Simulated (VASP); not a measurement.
# Be2C (Fm-3m) in VASP: a series of runs

Aim: see how the results for Be2C move with the level of theory and the settings. Levels: PBE, PBEsol. Tasks: single point.

Program: VASP 6.6.1. These are calculated values, not measurements. Logs are shortened: lines on timing, memory, paths and dates and some standing lists are left out, and cuts for length are marked.

## (1) The cell of the first run

The structure is cubic, space group Fm-3m (No. 225). The conventional cell has a = 4.321 Å, b = 4.321 Å, c = 4.321 Å, α = 90.00°, β = 90.00°, γ = 90.00°. C (site symmetry m-3m) has 8 Be at 1.87 Å within 2.5 Å. Within 2.5 Å of Be (site symmetry -43m) lie 4 C at 1.87 Å and 6 Be at 2.16 Å.

## (2) Single point, PBE

INCAR

```
SYSTEM = Be2C
PREC     = Accurate       ! precision mode
ENCUT    = 600            ! plane-wave cutoff, eV
EDIFF    = 1E-6           ! SCF threshold, eV
ISMEAR   = 0              ! smearing method
SIGMA    = 0.01           ! smearing width, eV
LREAL    = .FALSE.        ! projectors in reciprocal space
LASPH    = .TRUE.         ! aspherical terms in the spheres
NELM     = 120            ! most SCF steps
ALGO     = Normal         ! electronic algorithm
ISIF     = 2              ! what is computed and relaxed
LWAVE    = .FALSE.        ! write WAVECAR
LCHARG   = .FALSE.        ! write CHGCAR
GGA      = PE             ! functional
NBANDS   = 11             ! bands
GGA_COMPAT= .FALSE.
```

KPOINTS

```
Automatic mesh
0
G
  4 4 4
  0 0 0
```

POSCAR

```
Be2C
1.0
    0.0000000000      2.1604856385      2.1604856385
    2.1604856385      0.0000000000      2.1604856385
    2.1604856385      2.1604856385      0.0000000000
C Be
1 2
Direct
    0.0000000000      0.0000000000      0.0000000000
    0.2500000000      0.2500000000      0.2500000000
    0.7500000000      0.7500000000      0.7500000000
```

Potentials or basis: VASP PAW PBE potentials, release 64 (C, Be).

Launch:

```console
$ cat potpaw_PBE.64/C/POTCAR potpaw_PBE.64/Be/POTCAR > POTCAR
$ mpirun -np 1 vasp_std > vasp.out
```

OUTCAR:

```text
SYSTEM = Be2C
   PREC = Accurate
   ENCUT = 600
   EDIFF = 1E-6
   ISMEAR = 0
   LREAL = .FALSE.
   LASPH = .TRUE.
   NELM = 120
   ISIF = 2
   GGA = PE

 ion  position               nearest neighbor table
   1  0.000  0.000  0.000-   3 1.87   3 1.87   3 1.87   2 1.87   3 1.87   2 1.87   2 1.87   2 1.87

   2  0.250  0.250  0.250-   1 1.87   1 1.87   1 1.87   1 1.87   3 2.16   3 2.16   3 2.16   3 2.16
                             3 2.16   3 2.16
   3  0.750  0.750  0.750-   1 1.87   1 1.87   1 1.87   1 1.87   2 2.16   2 2.16   2 2.16   2 2.16
                             2 2.16   2 2.16

  LATTYP: Found a face centered cubic cell.
 ALAT       =     4.3209712770

  Lattice vectors:

 A1 = (   0.0000000000,   2.1604856385,   2.1604856385)
 A2 = (   2.1604856385,   0.0000000000,   2.1604856385)
 A3 = (   2.1604856385,   2.1604856385,   0.0000000000)

Analysis of symmetry for initial positions (statically):
=====================================================================
 Subroutine PRICEL returns:
 Original cell was already a primitive cell.

 Routine SETGRP: Setting up the symmetry group for a
 face centered cubic supercell.

 Subroutine GETGRP returns: Found 48 space group operations
 (whereof 48 operations were pure point group operations)
 out of a pool of 48 trial point group operations.

The static configuration has the point symmetry O_h .

Analysis of symmetry for dynamics (positions and initial velocities):
=====================================================================
 Subroutine PRICEL returns:
 Original cell was already a primitive cell.

 Routine SETGRP: Setting up the symmetry group for a
 face centered cubic supercell.

 Subroutine GETGRP returns: Found 48 space group operations
 (whereof 48 operations were pure point group operations)
 out of a pool of 48 trial point group operations.

The dynamic configuration has the point symmetry O_h .

 Subroutine INISYM returns: Found 48 space group operations
 (whereof 48 operations are pure point group operations),
 and found     1 'primitive' translations

----------------------------------------------------------------------------------------

                                     Primitive cell

  volume of cell :      20.1690

  direct lattice vectors                    reciprocal lattice vectors
     0.000000000  2.160485638  2.160485638    -0.231429449  0.231429449  0.231429449
     2.160485638  0.000000000  2.160485638     0.231429449 -0.231429449  0.231429449
     2.160485638  2.160485638  0.000000000     0.231429449  0.231429449 -0.231429449

  length of vectors
     3.055388091  3.055388091  3.055388091     0.400847563  0.400847563  0.400847563

  position of ions in fractional coordinates (direct lattice)
     0.000000000  0.000000000  0.000000000
     0.250000000  0.250000000  0.250000000
     0.750000000  0.750000000  0.750000000

  ion indices of the primitive-cell ions
   primitive index   ion index
                 1           1
                 2           2
                 3           3

----------------------------------------------------------------------------------------

 KPOINTS: Automatic mesh

Automatic generation of k-mesh.
 Grid dimensions read from file:
 generate k-points for:    4    4    4

 Generating k-lattice:

  Cartesian coordinates                     Fractional coordinates (reciprocal lattice)
    -0.057857362  0.057857362  0.057857362     0.250000000  0.000000000  0.000000000
     0.057857362 -0.057857362  0.057857362     0.000000000  0.250000000  0.000000000
     0.057857362  0.057857362 -0.057857362     0.000000000  0.000000000  0.250000000

  Length of vectors
     0.100211891  0.100211891  0.100211891

  Shift w.r.t. Gamma in fractional coordinates (k-lattice)
     0.000000000  0.000000000  0.000000000

 Subroutine IBZKPT returns following result:
 ===========================================

 Found      8 irreducible k-points:

 Following reciprocal coordinates:
            Coordinates               Weight
  0.000000  0.000000  0.000000      1.000000
  0.250000  0.000000  0.000000      8.000000
  0.500000  0.000000  0.000000      4.000000
  0.250000  0.250000  0.000000      6.000000
  0.500000  0.250000  0.000000     24.000000
 -0.250000  0.250000  0.000000     12.000000
  0.500000  0.500000  0.000000      3.000000
 -0.250000  0.500000  0.250000      6.000000
   k-points           NKPTS =      8   k-points in BZ     NKDIM =      8   number of bands    NBANDS=     11
   number of dos      NEDOS =    301   number of ions     NIONS =      3
   total plane-waves  NPLWV =  13824
   dimension x,y,z NGX =    24 NGY =   24 NGZ =   24
   dimension x,y,z NGXF=    48 NGYF=   48 NGZF=   48
   ions per type =               1   2
   NGX,Y,Z   is equivalent  to a cutoff of  13.06, 13.06, 13.06 a.u.
   NGXF,Y,Z  is equivalent  to a cutoff of  26.12, 26.12, 26.12 a.u.
 SYSTEM =  Be2C
   PREC   = accura    normal or accurate (medium, high low for compatibility)
   ISTART =      0    job   : 0-new  1-cont  2-samecut
   ICHARG =      2    charge: 1-file 2-atom 10-const
   ISPIN  =      1    spin polarized calculation?
   LNONCOLLINEAR =      F non collinear calculations
   LSORBIT =      F    spin-orbit coupling
   LASPH  =      T    aspherical Exc in radial PAW
   ENCUT  =  600.0 eV  44.10 Ry    6.64 a.u.   6.10  6.10  6.10*2*pi/ulx,y,z
   NELM   =    120;   NELMIN=  2; NELMDL= -5     # of ELM steps
   EDIFF  = 0.1E-05   stopping-criterion for ELM
   LREAL  =      F    real-space projection
   EDIFFG = 0.1E-04   stopping-criterion for IOM
   NSW    =      0    number of steps for IOM
   IBRION =     -1    ionic relax: 0-MD 1-quasi-New 2-CG
   NFREE  =      0    steps in history (QN), initial steepest desc. (CG)
   ISIF   =      2    stress and relaxation
   ISYM   =      2    0-nonsym 1-usesym 2-fastsym
   POTIM  = 0.5000    time-step for ionic-motion
   TEBEG  =    0.0;   TEEND  =   0.0 temperature during run
   PSTRESS=    0.0 pullay stress
   NELECT =       8.0000    total number of electrons
   NUPDOWN=      -1.0000    fix difference up-down
   EMIN   =  10.00;   EMAX   =-10.00  energy-range for DOS
   EFERMI =   0.00;   METHOD = LEGACY
   ISMEAR =     0;   SIGMA  =   0.01  broadening in eV -4-tet -1-fermi 0-gaus
   EFERMI_NEDOS =   21; number of points for ismear=-14 and -15
   IALGO  =     38    algorithm
   IMIX   =      4    mixing-type and parameters
     AMIX     =   0.40;   BMIX     =  1.00
     AMIX_MAG =   1.60;   BMIX_MAG =  1.00
  volume/ion in A,a.u.               =       6.72        45.37
  Fermi-wavevector in a.u.,A,eV,Ry     =   1.202846  2.273050 19.685440  1.446839
  Thomas-Fermi vector in A             =   2.338616
   LORBIT       =      0    0 simple, 1 ext, 2 COOP (PROOUT), +10 PAW based schemes
   GGA     = PE    functional components
   LHFCALC =     F    Hartree Fock is set to
   AEXX    =    0.0000 exact exchange contribution
   IVDW    =     0    specifies the selected vdW correction
   LEPSILON=     F    determine dielectric tensor
   LRPA    =     F    only Hartree local field effects (RPA)
 non-spin polarized calculation
 Gauss-broadening in eV      SIGMA  =   0.01
  energy-cutoff  :      600.00
  volume of cell :       20.17
 maximum number of plane-waves:       692
   NGX = 13   NGY = 13   NGZ = 13

 number of electron       8.0000000 magnetization

 Free energy of the ion-electron system (eV)
  ---------------------------------------------------
  ext. energy  EPLUGINS =         0.00000000
  ---------------------------------------------------
  free energy    TOTEN  =       -17.36830675 eV

  energy without entropy =      -17.36830675  energy(sigma->0) =      -17.36830675

 E-fermi :   7.9202     XC(G=0): -11.4548

 val. band max:        7.8191229470   @ k =   0.0000   0.0000   0.0000
 cond. band min:       8.9526002786   @ k =   0.5000   0.5000   0.0000
 fundamental gap:      1.1334773315
 Fermi energy:         7.9201940007

 k-point     1 :       0.0000    0.0000    0.0000
  band No.  band energies     occupation
      1      -7.2789      2.00000
      2       7.8191      2.00000
      3       7.8191      2.00000
      4       7.8191      2.00000
      5      11.9248      0.00000
      6      11.9248      0.00000
      7      11.9248      0.00000
      8      14.6228      0.00000
      9      20.9954      0.00000
     10      20.9954      0.00000
     11      20.9954      0.00000

 k-point     2 :       0.2500    0.0000    0.0000
  band No.  band energies     occupation
      1      -6.2957      2.00000
      2       2.9563      2.00000
      3       6.6410      2.00000
      4       6.6410      2.00000
      5      13.2877      0.00000
      6      13.2877      0.00000
      7      14.0153      0.00000
      8      16.4684      0.00000
      9      19.1107      0.00000
     10      19.1107      0.00000
     11      23.1248      0.00000

 k-point     3 :       0.5000    0.0000    0.0000
  band No.  band energies     occupation
      1      -4.3933      2.00000
      2      -0.9639      2.00000
      3       5.9730      2.00000
      4       5.9730      2.00000
      5      12.8015      0.00000
      6      12.8015      0.00000
      7      14.8686      0.00000
      8      17.6565      0.00000
      9      22.3640      0.00000
     10      22.3640      0.00000
     11      24.9893      0.00000

 k-point     4 :       0.2500    0.2500    0.0000
  band No.  band energies     occupation
      1      -5.9848      2.00000
      2       4.6544      2.00000
      3       4.6795      2.00000
      4       4.6795      2.00000
      5      11.9239      0.00000
      6      12.7098      0.00000
      7      16.3028      0.00000
      8      16.3028      0.00000
      9      19.8491      0.00000
     10      24.3208      0.00000
     11      24.3208      0.00000

 k-point     5 :       0.5000    0.2500    0.0000
  band No.  band energies     occupation
      1      -4.1535      2.00000
      2       0.4927      2.00000
      3       3.3877      2.00000
      4       4.1756      2.00000
      5      11.5309      0.00000
      6      15.9526      0.00000
      7      16.8207      0.00000
      8      17.6806      0.00000
      9      21.4949      0.00000
     10      22.8224      0.00000
     11      25.2036      0.00000

 k-point     6 :      -0.2500    0.2500    0.0000
  band No.  band energies     occupation
      1      -4.8197      2.00000
      2       1.2392      2.00000
      3       3.0138      2.00000
      4       5.7073      2.00000
      5      12.9791      0.00000
      6      15.7054      0.00000
      7      16.5111      0.00000
      8      17.0727      0.00000
      9      17.8059      0.00000
     10      22.6577      0.00000
     11      24.8626      0.00000

 k-point     7 :       0.5000    0.5000    0.0000
  band No.  band energies     occupation
      1      -3.6422      2.00000
      2       1.0054      2.00000
      3       3.0524      2.00000
      4       3.0524      2.00000
      5       8.9526      0.00000
      6      13.5519      0.00000
      7      21.1213      0.00000
      8      21.1213      0.00000
      9      23.2081      0.00000
     10      24.0096      0.00000
     11      24.0096      0.00000

 k-point     8 :      -0.2500    0.5000    0.2500
  band No.  band energies     occupation
      1      -3.3116      2.00000
      2       1.5071      2.00000
      3       1.8759      2.00000
      4       1.8759      2.00000
      5      13.5352      0.00000
      6      15.9692      0.00000
      7      17.3629      0.00000
      8      17.3629      0.00000
      9      22.2766      0.00000
     10      22.2766      0.00000
     11      24.9697      0.00000

------------------------ aborting loop because EDIFF is reached ----------------------------------------

  FORCE on cell =-STRESS in cart. coord.  units (eV):
  Direction    XX          YY          ZZ          XY          YZ          ZX
  --------------------------------------------------------------------------------------
  -------------------------------------------------------------------------------------
  Total        0.1705234      0.1705234      0.1705234      0.0000000      0.0000000      0.0000000
  in kB       13.5459806     13.5459806     13.5459806      0.0000000      0.0000000      0.0000000
  external PRESSURE =      13.5459806 kB  Pullay stress =       0.0000000 kB

 VOLUME and BASIS-vectors are now :
 -----------------------------------------------------------------------------
  energy-cutoff  :      600.00
  volume of cell :       20.17
      direct lattice vectors                 reciprocal lattice vectors
     0.000000000  2.160485638  2.160485638    -0.231429449  0.231429449  0.231429449
     2.160485638  0.000000000  2.160485638     0.231429449 -0.231429449  0.231429449
     2.160485638  2.160485638  0.000000000     0.231429449  0.231429449 -0.231429449

 POSITION                                       TOTAL-FORCE (eV/Angst)
 -----------------------------------------------------------------------------------
      0.00000      0.00000      0.00000         0.000000      0.000000      0.000000
      1.08024      1.08024      1.08024        -0.000000     -0.000000     -0.000000
      3.24073      3.24073      3.24073         0.000000      0.000000      0.000000
 -----------------------------------------------------------------------------------
    total drift:                               -0.000000     -0.000000      0.000000

  FREE ENERGIE OF THE ION-ELECTRON SYSTEM (eV)
  ---------------------------------------------------
  free  energy   TOTEN  =       -17.3683067504 eV

  energy  without entropy=      -17.3683067504  energy(sigma->0) =      -17.36830675
```

Wall time 3 s (1 thread of AMD EPYC 7R43 (Zen 3), shared host); peak memory 0.1 GiB.

What came out:

```
Free energy            : -17.3683 eV
Pressure               : 1.4 GPa
Band gap on the k mesh : 1.13 eV (least direct gap 4.11 eV)
```

Levels at points of the mesh, in eV from the valence-band top:
```csv
k point,band 1,band 2,band 3,band 4,band 5,band 6,band 7,band 8,band 9
"(0.00, 0.00, 0.00)",-15.10,0.00,0.00,0.00,4.11,4.11,4.11,6.80,13.18
"(0.50, 0.00, 0.00)",-12.21,-8.78,-1.85,-1.85,4.98,4.98,7.05,9.84,14.54
"(0.50, 0.50, 0.00)",-11.46,-6.81,-4.77,-4.77,1.13,5.73,13.30,13.30,15.39
```

Caveat: the k points lie up to 0.63 Å⁻¹ apart. A k mesh can miss the band edges.

(Part 1 of 2 ends here.)
